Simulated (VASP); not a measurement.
# SiHC (P6_3mc) in VASP: notebook

The runs below take SiHC through relaxation of cell and atoms, single point, with PBE.

All numbers are computed with VASP 6.6.1; they aren't measurements. Logs are shortened: lines on timing, memory, paths and dates and some standing lists are left out, and cuts for length are marked.

## Step 1: The cell of the first run

Symmetry: P6_3mc, No. 186, hexagonal system. Conventional cell: a = 3.185 Å, b = 3.185 Å, c = 6.690 Å, α = 90.00°, β = 90.00°, γ = 120.00°. Si (site symmetry 3m) has 3 C at 1.89 Å and 6 H at 2.42 to 2.56 Å within 2.6 Å. Within 1.5 Å of H (site symmetry 3m) lie 1 C at 1.13 Å. C (site symmetry 3m) has 1 H at 1.13 Å within 1.5 Å.

The cell was built from a structure type or drawn by symmetry, and may not be a known phase.

## Step 2: Relaxation of cell and atoms, PBE

Contents of INCAR:

```
SYSTEM = SiHC
PREC = Accurate
ENCUT = 600
EDIFF = 1E-7
ISMEAR = 0
SIGMA = 0.1
LREAL = .False.
LASPH = .True.
NELM = 120
ALGO = Normal
ISIF = 3
LWAVE = .False.
LCHARG = .False.
GGA = PE
IBRION = 2
NSW = 90
EDIFFG = -0.04
GGA_COMPAT = .False.
NELMIN = 4
```

Contents of KPOINTS:

```
Automatic mesh
0
Gamma
  6 6 4
  0 0 0
```

Contents of POSCAR:

```
SiHC
1.0
    3.1848395403      0.0000000000      0.0000000000
   -1.5924197702      2.7581519489      0.0000000000
    0.0000000000      0.0000000000      6.6901409753
Si H C
2 2 2
Direct
    0.0000000000      0.0000000000      0.0484493123
    0.0000000000      0.0000000000      0.5484493123
    0.6666666667      0.3333333333      0.8137501135
    0.3333333333      0.6666666667      0.3137501135
    0.6666666667      0.3333333333      0.9824405642
    0.3333333333      0.6666666667      0.4824405642
```

Potentials or basis: VASP PAW PBE potentials, release 64 (Si, H, C).

Started as:

```bash
> cat potpaw_PBE.64/Si/POTCAR potpaw_PBE.64/H/POTCAR potpaw_PBE.64/C/POTCAR > POTCAR
> mpirun -np 1 vasp_std > vasp.out
```

OUTCAR:

```text
SYSTEM = SiHC
   PREC = Accurate
   ENCUT = 600
   EDIFF = 1E-7
   ISMEAR = 0
   LREAL = .False.
   LASPH = .True.
   NELM = 120
   ISIF = 3
   GGA = PE
   IBRION = 2
   NSW = 90
   EDIFFG = -0.04
   NELMIN = 4

 ion  position               nearest neighbor table
   1  0.000  0.000  0.048-   5 1.89   5 1.89   5 1.89
   2  0.000  0.000  0.548-   6 1.89   6 1.89   6 1.89
   3  0.667  0.333  0.814-   5 1.13
   4  0.333  0.667  0.314-   6 1.13
   5  0.667  0.333  0.982-   3 1.13   1 1.89   1 1.89   1 1.89
   6  0.333  0.667  0.482-   4 1.13   2 1.89   2 1.89   2 1.89

  LATTYP: Found a hexagonal cell.
 ALAT       =     3.1848395403
 C/A-ratio  =     2.1006210488

  Lattice vectors:

 A1 = (   3.1848395403,   0.0000000000,   0.0000000000)
 A2 = (  -1.5924197702,   2.7581519489,   0.0000000000)
 A3 = (   0.0000000000,   0.0000000000,   6.6901409753)

Analysis of symmetry for initial positions (statically):
=====================================================================
 Subroutine PRICEL returns:
 Original cell was already a primitive cell.

 Routine SETGRP: Setting up the symmetry group for a
 hexagonal supercell.

 Subroutine GETGRP returns: Found 12 space group operations
 (whereof  6 operations were pure point group operations)
 out of a pool of 24 trial point group operations.

The static configuration has the point symmetry C_3v.
 The point group associated with its full space group is C_6v.

Analysis of symmetry for dynamics (positions and initial velocities):
=====================================================================
 Subroutine PRICEL returns:
 Original cell was already a primitive cell.

 Routine SETGRP: Setting up the symmetry group for a
 hexagonal supercell.

 Subroutine GETGRP returns: Found 12 space group operations
 (whereof  6 operations were pure point group operations)
 out of a pool of 24 trial point group operations.

The dynamic configuration has the point symmetry C_3v.
 The point group associated with its full space group is C_6v.

 Subroutine INISYM returns: Found 12 space group operations
 (whereof  6 operations are pure point group operations),
 and found     1 'primitive' translations

----------------------------------------------------------------------------------------

                                     Primitive cell

  volume of cell :      58.7680

  direct lattice vectors                    reciprocal lattice vectors
     3.184839540  0.000000000  0.000000000     0.313987561  0.181280803  0.000000000
    -1.592419770  2.758151949  0.000000000     0.000000000  0.362561606  0.000000000
     0.000000000  0.000000000  6.690140975     0.000000000  0.000000000  0.149473681

  length of vectors
     3.184839540  3.184839540  6.690140975     0.362561606  0.362561606  0.149473681

  position of ions in fractional coordinates (direct lattice)
     0.000000000  0.000000000  0.048449312
     0.000000000  0.000000000  0.548449312
     0.666666667  0.333333333  0.813750113
     0.333333333  0.666666667  0.313750113
     0.666666667  0.333333333  0.982440564
     0.333333333  0.666666667  0.482440564

  ion indices of the primitive-cell ions
   primitive index   ion index
                 1           1
                 2           2
                 3           3
                 4           4
                 5           5
                 6           6

----------------------------------------------------------------------------------------

 KPOINTS: Automatic mesh

Automatic generation of k-mesh.
 Grid dimensions read from file:
 generate k-points for:    6    6    4

 Generating k-lattice:

  Cartesian coordinates                     Fractional coordinates (reciprocal lattice)
     0.052331260  0.030213467  0.000000000     0.166666667  0.000000000  0.000000000
     0.000000000  0.060426934  0.000000000     0.000000000  0.166666667  0.000000000
     0.000000000  0.000000000  0.037368420     0.000000000  0.000000000  0.250000000

  Length of vectors
     0.060426934  0.060426934  0.037368420

  Shift w.r.t. Gamma in fractional coordinates (k-lattice)
     0.000000000  0.000000000  0.000000000

 Subroutine IBZKPT returns following result:
 ===========================================

 Found     21 irreducible k-points:

 Following reciprocal coordinates:
            Coordinates               Weight
  0.000000  0.000000  0.000000      1.000000
  0.166667 -0.000000  0.000000      6.000000
  0.333333  0.000000  0.000000      6.000000
  0.500000  0.000000  0.000000      3.000000
  0.166667  0.166667  0.000000      6.000000
  0.333333  0.166667  0.000000     12.000000
[... 13 lines left out ...]
  0.333333  0.166667  0.500000     12.000000
  0.333333  0.333333  0.500000      2.000000
   k-points           NKPTS =     21   k-points in BZ     NKDIM =     21   number of bands    NBANDS=     13
   number of dos      NEDOS =    301   number of ions     NIONS =      6
   total plane-waves  NPLWV =  42336
[... 27 lines left out ...]
   NUPDOWN=      -1.0000    fix difference up-down
   EMIN   =  10.00;   EMAX   =-10.00  energy-range for DOS
   EFERMI =   0.00;   METHOD = LEGACY
   ISMEAR =     0;   SIGMA  =   0.10  broadening in eV -4-tet -1-fermi 0-gaus
   EFERMI_NEDOS =   21; number of points for ismear=-14 and -15
   IALGO  =     38    algorithm
   IMIX   =      4    mixing-type and parameters
     AMIX     =   0.40;   BMIX     =  1.00
     AMIX_MAG =   1.60;   BMIX_MAG =  1.00
  volume/ion in A,a.u.               =       9.79        66.10
  Fermi-wavevector in a.u.,A,eV,Ry     =   1.103533  2.085375 16.568972  1.217785
  Thomas-Fermi vector in A             =   2.239992
   LORBIT       =      0    0 simple, 1 ext, 2 COOP (PROOUT), +10 PAW based schemes
   GGA     = PE    functional components
   LHFCALC =     F    Hartree Fock is set to
   AEXX    =    0.0000 exact exchange contribution
   IVDW    =     0    specifies the selected vdW correction
   LEPSILON=     F    determine dielectric tensor
   LRPA    =     F    only Hartree local field effects (RPA)
 conjugate gradient relaxation of ions
 non-spin polarized calculation
 Gauss-broadening in eV      SIGMA  =   0.10
  energy-cutoff  :      600.00
  volume of cell :       58.77
 maximum number of plane-waves:      1983
 NGX is ok and might be reduce to    28
   NGX = 13   NGY = 13   NGZ = 27

--------------------------------------- Ionic step        1  -------------------------------------------

 number of electron      18.0000000 magnetization

 Free energy of the ion-electron system (eV)
  ---------------------------------------------------
  ext. energy  EPLUGINS =         0.00000000
  ---------------------------------------------------
  free energy    TOTEN  =       -33.69037454 eV

  energy without entropy =      -33.68260379  energy(sigma->0) =      -33.68648916

------------------------ aborting loop because EDIFF is reached ----------------------------------------

  FORCE on cell =-STRESS in cart. coord.  units (eV):
  Direction    XX          YY          ZZ          XY          YZ          ZX
  --------------------------------------------------------------------------------------
  -------------------------------------------------------------------------------------
  Total       -0.3553572     -0.3553572      1.0548723      0.0000000      0.0000000      0.0000000
  in kB       -9.6880136     -9.6880136     28.7587134      0.0000000      0.0000000      0.0000000
  external PRESSURE =       3.1275621 kB  Pullay stress =       0.0000000 kB
[... 101 lines left out ...]
  FREE ENERGIE OF THE ION-ELECTRON SYSTEM (eV)
  ---------------------------------------------------
  free  energy   TOTEN  =       -33.7008544180 eV

  energy  without entropy=      -33.6961910390  energy(sigma->0) =      -33.69852273

 E-fermi :   6.0288     XC(G=0): -10.0862

 val. band max:        6.0281928541   @ k =   0.1667   0.1667   0.2500
 cond. band min:       6.1473540772   @ k =   0.3333   0.0000   0.0000
 fundamental gap:      0.1191612231
 Fermi energy:         6.0288144716

 k-point     1 :       0.0000    0.0000    0.0000
  band No.  band energies     occupation
      1      -9.6767      2.00000
      2      -8.8175      2.00000
      3      -3.6142      2.00000
      4      -0.1776      2.00000
      5       3.7169      2.00000
      6       3.7169      2.00000
      7       3.7323      2.00000
      8       3.7323      2.00000
      9       4.4590      2.00000
     10       8.2568      0.00000
     11       9.3430      0.00000
     12       9.7869      0.00000
     13      11.7593      0.00000
[... 306 lines left out ...]
  band No.  band energies     occupation
      1      -6.4833      2.00000
      2      -6.4833      2.00000
      3      -2.3563      2.00000
      4      -2.3563      2.00000
      5      -0.8731      2.00000
      6      -0.8731      2.00000
      7       0.6407      2.00000
      8       0.6407      2.00000
      9       5.9729      1.57050
     10       5.9729      1.57050
     11       8.7852      0.00000
     12       8.7852      0.00000
     13      13.3358      0.00000

[... ionic steps 4 to 19 ...]

--------------------------------------- Ionic step       20  -------------------------------------------

 number of electron      17.9999999 magnetization

------------------------ aborting loop because EDIFF is reached ----------------------------------------
[... 75 lines left out ...]
--------------------------------------- Ionic step       22  -------------------------------------------

 number of electron      17.9999999 magnetization

 Free energy of the ion-electron system (eV)
  ---------------------------------------------------
  ext. energy  EPLUGINS =         0.00000000
  ---------------------------------------------------
  free energy    TOTEN  =       -33.73915627 eV

  energy without entropy =      -33.73092493  energy(sigma->0) =      -33.73504060

 E-fermi :   5.5209     XC(G=0):  -9.8651

 val. band max:        5.5190817307   @ k =   0.3333   0.0000   0.5000
 cond. band min:       5.5817451439   @ k =   0.3333   0.3333   0.5000
 fundamental gap:      0.0626634133
 Fermi energy:         5.5208984220

 k-point     1 :       0.0000    0.0000    0.0000
  band No.  band energies     occupation
      1      -9.9787      2.00000
      2      -9.3732      2.00000
      3      -3.7831      2.00000
      4      -0.9921      2.00000
      5       3.4268      2.00000
      6       3.4268      2.00000
      7       3.4375      2.00000
      8       3.4375      2.00000
      9       3.6548      2.00000
     10       7.7239      0.00000
     11       9.2838      0.00000
     12       9.4515      0.00000
     13      11.5980      0.00000
[... 351 lines left out ...]
  FREE ENERGIE OF THE ION-ELECTRON SYSTEM (eV)
  ---------------------------------------------------
  free  energy   TOTEN  =       -33.7391562747 eV

  energy  without entropy=      -33.7309249331  energy(sigma->0) =      -33.73504060

 reached required accuracy - stopping structural energy minimisation
```

It took 10 min on 1 thread of AMD EPYC 7R13, shared host; peak memory 0.17 GiB.

Results:

```
Free energy                           : -33.7392 eV
Relaxed volume                        : 10.48 Å³/atom
Relaxed cell                          : a = 3.131 Å, b = 3.131 Å, c = 7.407 Å, α = 90.00°, β = 90.00°, γ = 120.00°
Space group after relaxing (to 0.1 Å) : P6_3mc (No. 186)
Energy gained by relaxing             : 8.1 meV/atom
Ionic steps                           : 22
Pressure after relaxing               : -0.2 GPa
Largest force after relaxing          : 0.029 eV/Å
Band gap on the k mesh                : zero (bands 9 and 10 overlap by 0.89 eV)
```

Forces on the atoms (eV/Å):
```
Si   0.000  0.000  0.012
Si   0.000  0.000  0.012
H    0.000  0.000 -0.029
H    0.000  0.000 -0.029
C    0.000  0.000  0.017
C    0.000  0.000  0.017
```

Step by step:
| step | energy change (eV) | largest force (eV/Å) | pressure (GPa) | volume (Å³) |
| --- | --- | --- | --- | --- |
| 1 | 0.0000 | 0.1600 | 0.31 | 58.77 |
| 2 | -0.0100 | 0.2863 | -0.19 | 58.93 |
| 3 | -0.0105 | 0.3442 | -0.30 | 58.96 |
| 4 | -0.0164 | 0.2031 | 0.03 | 58.98 |
| 5 | -0.0197 | 0.0974 | 0.48 | 59.00 |
| 6 | -0.0198 | 0.1057 | 0.51 | 59.00 |
| 7 | -0.0212 | 0.0998 | 0.44 | 59.13 |
| 8 | -0.0248 | 0.0812 | 0.24 | 59.53 |
| 9 | -0.0301 | 0.0794 | -0.12 | 60.32 |
| 10 | -0.0345 | 0.2276 | -0.67 | 61.91 |
| 11 | -0.0355 | 0.2152 | -0.70 | 61.98 |
| 12 | -0.0384 | 0.1757 | -0.74 | 62.21 |
| 13 | -0.0424 | 0.1467 | -0.82 | 62.66 |
| 14 | -0.0395 | 0.3702 | -0.85 | 63.56 |
| 15 | -0.0433 | 0.1732 | -0.83 | 62.94 |
| 16 | -0.0448 | 0.1605 | -0.65 | 62.92 |
| 17 | -0.0475 | 0.1189 | -0.10 | 62.86 |
| 18 | -0.0478 | 0.1011 | 0.12 | 62.84 |
| 19 | -0.0482 | 0.0722 | 0.01 | 62.86 |
| 20 | -0.0485 | 0.0661 | -0.22 | 62.91 |
| 21 | -0.0485 | 0.0617 | -0.18 | 62.91 |
| 22 | -0.0488 | 0.0294 | -0.23 | 62.87 |

Final structure:
```
Si H C
1.0
     3.13070    0.00000    0.00000
    -1.56535    2.71127    0.00000
     0.00000    0.00000    7.40688
Si H C
2 2 2
Direct
  0.00000 0.00000 0.04662
  0.00000 0.00000 0.54662
  0.66667 0.33333 0.82145
  0.33333 0.66667 0.32145
  0.66667 0.33333 0.97657
  0.33333 0.66667 0.47657
```

Caveat: the k points lie up to 0.39 Å⁻¹ apart in the final cell, too coarse for converged energies and pressures of a metal.

## Step 3: Single point, PBE

This run uses another cell than the first one, of 10.40 Å³/atom.

Contents of INCAR:

```
PREC = Accurate ; ENCUT = 600
EDIFF = 1E-6 ; ISMEAR = 0
SIGMA = 0.1 ; LREAL = F
LASPH = T ; NELM = 120
ALGO = Normal ; ISIF = 2
LWAVE = F ; LCHARG = F
GGA = PE ; NBANDS = 18
GGA_COMPAT = F
```

Contents of KPOINTS:

```
Automatic mesh
0
Gamma
  12 12 6
```

Contents of POSCAR:

```
SiHC
1.0
    3.1381530423      0.0000000000      0.0000000000
   -1.5690765212      2.7177202556      0.0000000000
    0.0000000000      0.0000000000      7.3158114715
Si H C
2 2 2
Direct
    0.0000000000      0.0000000000      0.0471229887
    0.0000000000      0.0000000000      0.5471229887
    0.6666666667      0.3333333333      0.8206927932
    0.3333333333      0.6666666667      0.3206927932
    0.6666666667      0.3333333333      0.9768242081
    0.3333333333      0.6666666667      0.4768242081
```

Potentials or basis: VASP PAW PBE potentials, release 64 (Si, H, C).

Started as:

```bash
> cat potpaw_PBE.64/Si/POTCAR potpaw_PBE.64/H/POTCAR potpaw_PBE.64/C/POTCAR > POTCAR
> mpirun -np 1 vasp_std > vasp.out
```

Wall time 2.9 min (1 thread of AMD EPYC 7R13, shared host); peak memory 0.23 GiB.

It converged, with:

* Free energy: -33.7373 eV
* Pressure: -0.1 GPa
* Largest force: 0.021 eV/Å
* Band gap on the k mesh: zero (bands 9 and 10 overlap by 1.00 eV)

Forces on the atoms (eV/Å):
```
Si   0.000  0.000 -0.006
Si   0.000  0.000 -0.006
H    0.000  0.000 -0.015
H    0.000  0.000 -0.015
C    0.000  0.000  0.021
C    0.000  0.000  0.021
```

Levels at points of the mesh, in eV from the Fermi level:
| k point | band 7 | band 8 | band 9 | band 10 | band 11 | band 12 |
| --- | --- | --- | --- | --- | --- | --- |
| (0.00, 0.00, 0.00) | -2.15 | -2.15 | -1.82 | 2.19 | 3.63 | 3.85 |
| (0.50, 0.00, 0.00) | -3.81 | -3.59 | -0.88 | 0.91 | 2.10 | 2.33 |
| (0.00, 0.00, 0.50) | -2.15 | -2.15 | 0.40 | 0.40 | 3.67 | 3.67 |
| (0.50, 0.00, 0.50) | -3.71 | -3.71 | -0.57 | -0.57 | 2.70 | 2.70 |

## Step 4: Single point, PBE, collinear spin

This run uses another cell than the first one, of 10.38 Å³/atom.

Contents of INCAR:

```
PREC = Accurate ; ENCUT = 600
EDIFF = 1E-6 ; ISMEAR = 0
SIGMA = 0.1 ; LREAL = False
LASPH = True ; NELM = 200
ALGO = Normal ; ISIF = 2
LWAVE = False ; LCHARG = True
ISPIN = 2 ; MAGMOM = 0 0 0 0 1 1
LORBIT = 11 ; GGA = PE
LELF = True ; LVHAR = True
NBANDS = 22 ; GGA_COMPAT = False
```

Contents of KPOINTS:

```
regular mesh
0
Gamma
  6 6 4
```

Contents of POSCAR:

```
SiHC
1.0
    3.1286895670      0.0000000000      0.0000000000
   -1.5643447835      2.7095246456      0.0000000000
    0.0000000000      0.0000000000      7.3499508613
Si H C
2 2 2
Direct
    0.0000000000      0.0000000000      0.0473302860
    0.0000000000      0.0000000000      0.5473302860
    0.6666666667      0.3333333333      0.8204614955
    0.3333333333      0.6666666667      0.3204614955
    0.6666666667      0.3333333333      0.9768482085
    0.3333333333      0.6666666667      0.4768482085
```

Started as:

```bash
> cat potpaw_PBE.64/Si/POTCAR potpaw_PBE.64/H/POTCAR potpaw_PBE.64/C/POTCAR > POTCAR
> mpirun -np 1 vasp_std > vasp.out
```

It took 3.2 min on 1 thread of AMD EPYC 7R13, shared host; peak memory 0.23 GiB.

Results (log left out):

* Free energy: -33.7434 eV
* Pressure: 0.1 GPa
* Largest force: 0.017 eV/Å
* Band gap on the k mesh: zero (filled and empty bands overlap)
* Net moment: 0.00 μB per cell
* Valence electrons inside the program's atomic spheres: Si 1.66; H 0.61; C 2.53

Forces in eV/Å, atoms in the order of the input:
```
Si   0.000  0.000  0.010
Si   0.000  0.000  0.010
H    0.000  0.000 -0.017
H    0.000  0.000 -0.017
C    0.000  0.000  0.007
C    0.000  0.000  0.007
```

Levels at points of the mesh, in eV from the Fermi level:
Spin up:
| k point | band 7 | band 8 | band 9 | band 10 | band 11 | band 12 |
| --- | --- | --- | --- | --- | --- | --- |
| (0.00, 0.00, 0.00) | -2.09 | -2.09 | -1.86 | 2.25 | 3.77 | 3.95 |
| (0.50, 0.00, 0.00) | -3.76 | -3.55 | -0.83 | 0.91 | 2.14 | 2.39 |
| (0.00, 0.00, 0.50) | -2.09 | -2.09 | 0.39 | 0.39 | 3.80 | 3.80 |
| (0.50, 0.00, 0.50) | -3.65 | -3.65 | -0.54 | -0.54 | 2.76 | 2.76 |
Spin down:
| k point | band 6 | band 7 | band 8 | band 9 | band 10 | band 11 | band 12 | band 13 |
| --- | --- | --- | --- | --- | --- | --- | --- | --- |
| (0.00, 0.00, 0.00) | -2.10 | -2.09 | -2.09 | -1.86 | 2.26 | 3.77 | 3.95 | 6.08 |
| (0.50, 0.00, 0.00) | -5.76 | -3.76 | -3.55 | -0.83 | 0.92 | 2.14 | 2.39 | 4.51 |
| (0.00, 0.00, 0.50) | -2.09 | -2.09 | -2.09 | 0.39 | 0.39 | 3.80 | 3.80 | 6.13 |
| (0.50, 0.00, 0.50) | -5.97 | -3.65 | -3.65 | -0.54 | -0.54 | 2.76 | 2.76 | 5.02 |

Caveat: the k points lie up to 0.39 Å⁻¹ apart, too coarse for converged energies and pressures of a metal.

## Step 5: Summary

| task | spin | cell | k mesh | gap on the mesh (eV) | pressure (GPa) | largest force (eV/Å) |
| --- | --- | --- | --- | --- | --- | --- |
| relaxation of cell and atoms | off | relaxed from a = 3.185, b = 3.185, c = 6.690 Å, angles 90.0, 90.0, 120.0°, 6 atoms, atomic positions A | 6 × 6 × 4 | none | -0.2 | 0.03 |
| single point | off | a = 3.138, b = 3.138, c = 7.316 Å, angles 90.0, 90.0, 120.0°, 6 atoms, atomic positions B | 12 × 12 × 6 | none | -0.1 | 0.02 |
| single point | collinear | a = 3.129, b = 3.129, c = 7.350 Å, angles 90.0, 90.0, 120.0°, 6 atoms, atomic positions B | 6 × 6 × 4 | none | 0.1 | 0.02 |

Alike in all rows: level PBE; potentials or basis VASP PAW PBE potentials, release 64 (Si, H, C); cutoff (eV) 600; smearing gaussian 0.1 eV.

Caveats: some runs use coarse meshes.

Absolute energies hang on the potentials; compare differences alone.
